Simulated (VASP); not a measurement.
# HfS2 in VASP: notebook

The runs below take HfS2 through single point, with PBE+D3(BJ).

All numbers are computed with VASP 6.6.1; they aren't measurements. Logs are shortened: lines on timing, memory, paths and dates and some standing lists are left out, and cuts for length are marked.

**1. The cell of the first run**

The cell holds a slab with vacuum, 3 atoms: a = 3.618 Å, b = 3.618 Å, c = 31.825 Å, α = 90.00°, β = 90.00°, γ = 120.00°.

**2. Single point, PBE+D3(BJ)**

INCAR

```
SYSTEM = HfS2
  PREC = Accurate
  ENCUT = 400
  EDIFF = 1E-6
  ISMEAR = 0
  SIGMA = 0.02
  LREAL = .False.
  LASPH = .True.
  NELM = 120
  ALGO = Normal
  ISIF = 2
  LWAVE = .False.
  LCHARG = .False.
  LDIPOL = .True.
  IDIPOL = 3
  DIPOL = 0.5 0.5 0.500
  GGA = PE
  IVDW = 12
  NBANDS = 18
  GGA_COMPAT = .False.
  NELMDL = -8
```

KPOINTS

```
regular mesh
0
Gamma
  9 9 1
  0 0 0
```

POSCAR

```
HfS2
1.0
    3.6180000000      0.0000000000      0.0000000000
   -1.8090000000      3.1332799109      0.0000000000
    0.0000000000      0.0000000000     31.8247012176
S Hf
2 1
Direct
    0.6666666667      0.3333333333      0.4554591262
    0.3333333333      0.6666666667      0.5445408738
    0.0000000000      0.0000000000      0.5000000000
```

Potentials or basis: VASP PAW PBE potentials, release 64 (S, Hf_pv).

On the command line:

```sh
$ cat potpaw_PBE.64/S/POTCAR potpaw_PBE.64/Hf_pv/POTCAR > POTCAR
$ mpirun -np 1 vasp_std > vasp.out
```

OUTCAR:

```text
SYSTEM = HfS2
   PREC = Accurate
   ENCUT = 400
   EDIFF = 1E-6
   ISMEAR = 0
   LREAL = .False.
   LASPH = .True.
   NELM = 120
   ISIF = 2
   GGA = PE
   IVDW = 12
   NELMDL = -8
 IVDW          = 12

 ion  position               nearest neighbor table
   1  0.667  0.333  0.455-   3 2.52   3 2.52   3 2.52
   2  0.333  0.667  0.545-   3 2.52   3 2.52   3 2.52
   3  0.000  0.000  0.500-   1 2.52   2 2.52   1 2.52   2 2.52   1 2.52   2 2.52

  LATTYP: Found a hexagonal cell.
 ALAT       =     3.6180000000
 C/A-ratio  =     8.7962137141

  Lattice vectors:

 A1 = (   3.6180000000,   0.0000000000,   0.0000000000)
 A2 = (  -1.8090000000,   3.1332799109,   0.0000000000)
 A3 = (   0.0000000000,   0.0000000000,  31.8247012176)

Analysis of symmetry for initial positions (statically):
=====================================================================
 Subroutine PRICEL returns:
 Original cell was already a primitive cell.

 Routine SETGRP: Setting up the symmetry group for a
 hexagonal supercell.

 Subroutine GETGRP returns: Found 12 space group operations
 (whereof 12 operations were pure point group operations)
 out of a pool of 24 trial point group operations.

The static configuration has the point symmetry D_3d.

Analysis of symmetry for dynamics (positions and initial velocities):
=====================================================================
 Subroutine PRICEL returns:
 Original cell was already a primitive cell.

 Routine SETGRP: Setting up the symmetry group for a
 hexagonal supercell.

 Subroutine GETGRP returns: Found 12 space group operations
 (whereof 12 operations were pure point group operations)
 out of a pool of 24 trial point group operations.

The dynamic configuration has the point symmetry D_3d.

 Subroutine INISYM returns: Found 12 space group operations
 (whereof 12 operations are pure point group operations),
 and found     1 'primitive' translations

----------------------------------------------------------------------------------------

                                     Primitive cell

  volume of cell :     360.7714

  direct lattice vectors                    reciprocal lattice vectors
     3.618000000  0.000000000  0.000000000     0.276395799  0.159577189  0.000000000
    -1.809000000  3.133279911  0.000000000     0.000000000  0.319154378  0.000000000
     0.000000000  0.000000000 31.824701218     0.000000000  0.000000000  0.031422133

  length of vectors
     3.618000000  3.618000000 31.824701218     0.319154378  0.319154378  0.031422133

  position of ions in fractional coordinates (direct lattice)
     0.666666667  0.333333333  0.455459126
     0.333333333  0.666666667  0.544540874
     0.000000000  0.000000000  0.500000000

  ion indices of the primitive-cell ions
   primitive index   ion index
                 1           1
                 2           2
                 3           3

----------------------------------------------------------------------------------------

 KPOINTS: regular mesh

Automatic generation of k-mesh.
 Grid dimensions read from file:
 generate k-points for:    9    9    1

 Generating k-lattice:

  Cartesian coordinates                     Fractional coordinates (reciprocal lattice)
     0.030710644  0.017730799  0.000000000     0.111111111  0.000000000  0.000000000
     0.000000000  0.035461598  0.000000000     0.000000000  0.111111111  0.000000000
     0.000000000  0.000000000  0.031422133     0.000000000  0.000000000  1.000000000

  Length of vectors
     0.035461598  0.035461598  0.031422133

  Shift w.r.t. Gamma in fractional coordinates (k-lattice)
     0.000000000  0.000000000  0.000000000

 Subroutine IBZKPT returns following result:
 ===========================================

 Found     12 irreducible k-points:

 Following reciprocal coordinates:
            Coordinates               Weight
  0.000000  0.000000  0.000000      1.000000
  0.111111 -0.000000  0.000000      6.000000
  0.222222  0.000000  0.000000      6.000000
  0.333333  0.000000  0.000000      6.000000
  0.444444  0.000000  0.000000      6.000000
  0.111111  0.111111  0.000000      6.000000
  0.222222  0.111111  0.000000     12.000000
  0.333333  0.111111  0.000000     12.000000
  0.444444  0.111111  0.000000      6.000000
  0.222222  0.222222  0.000000      6.000000
  0.333333  0.222222  0.000000     12.000000
  0.333333  0.333333  0.000000      2.000000
   k-points           NKPTS =     12   k-points in BZ     NKDIM =     12   number of bands    NBANDS=     18
   number of dos      NEDOS =    301   number of ions     NIONS =      3
   total plane-waves  NPLWV = 120960
   dimension x,y,z NGX =    24 NGY =   24 NGZ =  210
   dimension x,y,z NGXF=    48 NGYF=   48 NGZF=  420
   ions per type =               2   1
   NGX,Y,Z   is equivalent  to a cutoff of  11.03, 11.03, 10.97 a.u.
   NGXF,Y,Z  is equivalent  to a cutoff of  22.06, 22.06, 21.94 a.u.
 SYSTEM =  HfS2
   PREC   = accura    normal or accurate (medium, high low for compatibility)
   ISTART =      0    job   : 0-new  1-cont  2-samecut
   ICHARG =      2    charge: 1-file 2-atom 10-const
   ISPIN  =      1    spin polarized calculation?
   LNONCOLLINEAR =      F non collinear calculations
   LSORBIT =      F    spin-orbit coupling
   LASPH  =      T    aspherical Exc in radial PAW
   ENCUT  =  400.0 eV  29.40 Ry    5.42 a.u.   5.90  5.90 51.90*2*pi/ulx,y,z
   NELM   =    120;   NELMIN=  2; NELMDL= -8     # of ELM steps
   EDIFF  = 0.1E-05   stopping-criterion for ELM
   LREAL  =      F    real-space projection
   EDIFFG = 0.1E-04   stopping-criterion for IOM
   NSW    =      0    number of steps for IOM
   IBRION =     -1    ionic relax: 0-MD 1-quasi-New 2-CG
   NFREE  =      0    steps in history (QN), initial steepest desc. (CG)
   ISIF   =      2    stress and relaxation
   ISYM   =      2    0-nonsym 1-usesym 2-fastsym
   POTIM  = 0.5000    time-step for ionic-motion
   TEBEG  =    0.0;   TEEND  =   0.0 temperature during run
   PSTRESS=    0.0 pullay stress
   NELECT =      22.0000    total number of electrons
   NUPDOWN=      -1.0000    fix difference up-down
   EMIN   =  10.00;   EMAX   =-10.00  energy-range for DOS
   EFERMI =   0.00;   METHOD = LEGACY
   ISMEAR =     0;   SIGMA  =   0.02  broadening in eV -4-tet -1-fermi 0-gaus
   EFERMI_NEDOS =   21; number of points for ismear=-14 and -15
   IALGO  =     38    algorithm
   IMIX   =      4    mixing-type and parameters
     AMIX     =   0.40;   BMIX     =  1.00
     AMIX_MAG =   1.60;   BMIX_MAG =  1.00
  volume/ion in A,a.u.               =     120.26       811.54
  Fermi-wavevector in a.u.,A,eV,Ry     =   0.644375  1.217691  5.649391  0.415219
  Thomas-Fermi vector in A             =   1.711682
   LORBIT       =      0    0 simple, 1 ext, 2 COOP (PROOUT), +10 PAW based schemes
   GGA     = PE    functional components
   LHFCALC =     F    Hartree Fock is set to
   AEXX    =    0.0000 exact exchange contribution
   IVDW    =    12    specifies the selected vdW correction
   LEPSILON=     F    determine dielectric tensor
   LRPA    =     F    only Hartree local field effects (RPA)
 non-spin polarized calculation
 Gauss-broadening in eV      SIGMA  =   0.02
  energy-cutoff  :      400.00
  volume of cell :      360.77
 maximum number of plane-waves:      6600
 NGX is ok and might be reduce to    24

 dipolmoment           0.000000      0.000000      0.000000 electrons x Angstroem

 number of electron      22.0000000 magnetization

 dipolmoment           0.000000      0.000000     -0.000000 electrons x Angstroem

 Free energy of the ion-electron system (eV)
  ---------------------------------------------------
  ext. energy  EPLUGINS =         0.00000000
  ---------------------------------------------------
  free energy    TOTEN  =       -22.89982886 eV

  energy without entropy =      -22.89982886  energy(sigma->0) =      -22.89982886

 E-fermi :  -4.5126     XC(G=0):  -2.0992

 val. band max:       -4.6022172156   @ k =   0.0000   0.0000   0.0000
 cond. band min:      -3.2461950325   @ k =   0.4444   0.0000   0.0000
 fundamental gap:      1.3560221831
 Fermi energy:        -4.5125777342

 k-point     1 :       0.0000    0.0000    0.0000
  band No.  band energies     occupation
      1     -35.1705      2.00000
      2     -35.0485      2.00000
      3     -35.0485      2.00000
      4     -17.5208      2.00000
      5     -16.0224      2.00000
      6      -8.6977      2.00000
[... 10 lines left out ...]
     17       1.3481      0.00000
     18       1.4883      0.00000

 k-point     2 :       0.1111   -0.0000    0.0000
  band No.  band energies     occupation
      1     -35.1658      2.00000
      2     -35.0729      2.00000
      3     -35.0540      2.00000
      4     -17.3740      2.00000
      5     -16.0375      2.00000
      6      -8.5417      2.00000
[... 10 lines left out ...]
     17       1.2485      0.00000
     18       1.6325      0.00000

 k-point     3 :       0.2222    0.0000    0.0000
  band No.  band energies     occupation
      1     -35.1542      2.00000
      2     -35.1337      2.00000
      3     -35.0677      2.00000
      4     -16.9845      2.00000
      5     -16.0704      2.00000
      6      -8.2317      2.00000
[... 10 lines left out ...]
     17       1.9932      0.00000
     18       2.2777      0.00000

 k-point     4 :       0.3333    0.0000    0.0000
  band No.  band energies     occupation
      1     -35.2030      2.00000
      2     -35.1397      2.00000
      3     -35.0833      2.00000
      4     -16.5398      2.00000
      5     -16.0535      2.00000
      6      -8.6720      2.00000
[... 123 lines left out ...]
      4     -16.2740      2.00000
      5     -16.1022      2.00000
      6      -8.4792      2.00000
[... 10 lines left out ...]
     17       3.2464      0.00000
     18       3.4551      0.00000

 k-point    11 :       0.3333    0.2222    0.0000
  band No.  band energies     occupation
      1     -35.2207      2.00000
      2     -35.1444      2.00000
      3     -35.1270      2.00000
      4     -16.1413      2.00000
      5     -15.9605      2.00000
      6      -8.8031      2.00000
[... 10 lines left out ...]
     17       3.2814      0.00000
     18       3.6239      0.00000

 k-point    12 :       0.3333    0.3333    0.0000
  band No.  band energies     occupation
      1     -35.1898      2.00000
      2     -35.1898      2.00000
      3     -35.1250      2.00000
      4     -16.0040      2.00000
      5     -16.0040      2.00000
      6      -8.3842      2.00000
[... 10 lines left out ...]
     17       3.5857      0.00000
     18       4.5515      0.00000

------------------------ aborting loop because EDIFF is reached ----------------------------------------

 vacuum level on the upper side and lower side of the slab       (xc-potential included)        -0.006        -0.006

 Edisp (eV)   -0.69081

 E8    (eV) :    -0.3172

  FORCE on cell =-STRESS in cart. coord.  units (eV):
  Direction    XX          YY          ZZ          XY          YZ          ZX
  --------------------------------------------------------------------------------------
  -------------------------------------------------------------------------------------
  Total       0.53674     0.53674     1.12249    -0.00000     0.00000    -0.00000
  in kB       2.38367     2.38367     4.98494    -0.00000     0.00000    -0.00000
  external pressure =        3.25 kB  Pullay stress =        0.00 kB

 VOLUME and BASIS-vectors are now :
 -----------------------------------------------------------------------------
  energy-cutoff  :      400.00
  volume of cell :      360.77
      direct lattice vectors                 reciprocal lattice vectors
     3.618000000  0.000000000  0.000000000     0.276395799  0.159577189  0.000000000
    -1.809000000  3.133279911  0.000000000     0.000000000  0.319154378  0.000000000
     0.000000000  0.000000000 31.824701218     0.000000000  0.000000000  0.031422133

 POSITION                                       TOTAL-FORCE (eV/Angst)
 -----------------------------------------------------------------------------------
      1.80900      1.04443     14.49485         0.000000     -0.000000     -0.405693
     -0.00000      2.08885     17.32985        -0.000000     -0.000000      0.405693
      0.00000      0.00000     15.91235         0.000000      0.000000      0.000000
 -----------------------------------------------------------------------------------
    total drift:                               -0.000000     -0.000000     -0.000000

  FREE ENERGIE OF THE ION-ELECTRON SYSTEM (eV)
  ---------------------------------------------------
  free  energy   TOTEN  =       -23.5906433469 eV

  energy  without entropy=      -23.5906433469  energy(sigma->0) =      -23.59064335

 vacuum level on the upper side and lower side of the slab         1.756         1.756
```

It took 2.9 min on 1 thread of Intel Xeon (Emerald Rapids), shared host; peak memory 0.33 GiB.

What came out:

```yaml
Free_energy: -23.5906 eV
Largest_force: 0.406 eV/Å
Band_gap_on_the_k_mesh: 1.36 eV (least direct gap 2.08 eV)
Dispersion_energy_per_atom: -0.230 eV
```

Forces on the atoms (eV/Å):
```
S    0.000  0.000 -0.406
S    0.000  0.000  0.406
Hf   0.000  0.000  0.000
```

Levels at points of the mesh, in eV from the valence-band top:
```
           k point  band 9  band 10  band 11  band 12  band 13  band 14
(0.00, 0.00, 0.00)   -0.86     0.00     0.00     2.08     2.08     2.92
```

Caveat: spin-orbit coupling is left out, which moves the levels of the heavy elements.

**3. Single point, PBE+D3(BJ)**

This run uses another cell than the first one.

INCAR

```
SYSTEM = HfS2
PREC = Accurate ; ENCUT = 400
EDIFF = 1E-6 ; ISMEAR = 0
SIGMA = 0.02 ; LREAL = .False.
LASPH = .True. ; NELM = 120
ALGO = Normal ; ISIF = 2
LWAVE = .False. ; LCHARG = .False.
LDIPOL = .True. ; IDIPOL = 3
DIPOL = 0.5 0.5 0.500 ; GGA = PE
IVDW = 12 ; NBANDS = 18
GGA_COMPAT = .False. ; NELMDL = -8
```

KPOINTS

```
Automatic mesh
0
Gamma
  9 9 1
  0 0 0
```

POSCAR

```
HfS2
1.0
    3.7630000000      0.0000000000      0.0000000000
   -1.8815000000      3.2588535945      0.0000000000
    0.0000000000      0.0000000000     31.8247012176
S Hf
2 1
Direct
    0.6666666667      0.3333333333      0.4566531673
    0.3333333333      0.6666666667      0.5433468327
    0.0000000000      0.0000000000      0.5000000000
```

Potentials or basis: VASP PAW PBE potentials, release 64 (S, Hf_pv).

On the command line:

```sh
$ cat potpaw_PBE.64/S/POTCAR potpaw_PBE.64/Hf_pv/POTCAR > POTCAR
$ mpirun -np 1 vasp_std > vasp.out
```

Run time: 2.1 min. Hardware: 1 thread of Intel Xeon (Emerald Rapids), shared host; peak memory 0.42 GiB.

The run converged. Its results:

| Item | Value |
| --- | --- |
| Free energy | -23.4913 eV |
| Largest force | 0.030 eV/Å |
| Band gap on the k mesh | 1.70 eV (least direct gap 2.13 eV) |
| Dispersion energy per atom | -0.213 eV |

Forces in eV/Å, atoms in the order of the input:
```
S    0.000  0.000 -0.030
S    0.000  0.000  0.030
Hf   0.000  0.000  0.000
```

Levels at points of the mesh, in eV from the valence-band top:
```
           k point  band 8  band 9  band 10  band 11  band 12  band 13  band 14  band 15
(0.00, 0.00, 0.00)   -2.63   -0.49     0.00     0.00     2.13     2.13     3.03     5.46
```

Caveat: spin-orbit coupling is left out, which moves the levels of the heavy elements.
